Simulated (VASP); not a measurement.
Input of a VASP 6.6.1 run:

The input POSCAR:

```
Se
1.0
    0.0000000000      3.2661343455      3.2661343455
    3.2661343455      0.0000000000      3.2661343455
    3.2661343455      3.2661343455      0.0000000000
Se
2
Direct
    0.1250000000      0.1250000000      0.1250000000
    0.8750000000      0.8750000000      0.8750000000
```

The input INCAR.step1:

```
SYSTEM = Se
PREC = Accurate ; ENCUT = 520
ISMEAR = -1 ; SIGMA = 0.1
LREAL = .False. ; LASPH = .True.
NELM = 60 ; NBANDS = 13
GGA = PE ; ALGO = Normal
EDIFF = 1E-4 ; LWAVE = .True.
LCHARG = .False.
```

Contents of INCAR.step2:

```
SYSTEM = Se
PREC = Accurate ; ENCUT = 520
EDIFF = 1E-6 ; ISMEAR = -1
SIGMA = 0.1 ; LREAL = .False.
LASPH = .True. ; NELM = 60
ALGO = Normal ; ISIF = 2
LWAVE = .False. ; LCHARG = .False.
METAGGA = R2SCAN ; LMIXTAU = .True.
NBANDS = 13 ; ISTART = 1
```

Contents of KPOINTS:

```
regular mesh
0
Gamma
  10 10 10
  0 0 0
```

Potentials or basis: VASP PAW PBE potentials, release 64 (Se).

Command:

```bash
$ cat potpaw_PBE.64/Se/POTCAR > POTCAR
$ cp INCAR.step1 INCAR
$ mpirun -np 1 vasp_std > vasp.out
$ cp INCAR.step2 INCAR
$ mpirun -np 1 vasp_std > vasp.out
```

(1) Estimate the band gap on the k mesh.

(2) What does it give for the pressure?

## Answers

(1) zero (bands 6 and 7 overlap by 0.99 eV).

(2) -3.8 GPa.

Caveat: the cell stands under tension; the PAW data sets were made with another functional, which shifts forces and pressure a little.

Run time: the r2SCAN single point behind this (2 atoms in its input) took 49 s on one MPI rank of Intel Xeon 6975P-C (Granite Rapids). The host was shared with other jobs, which can slow a run.
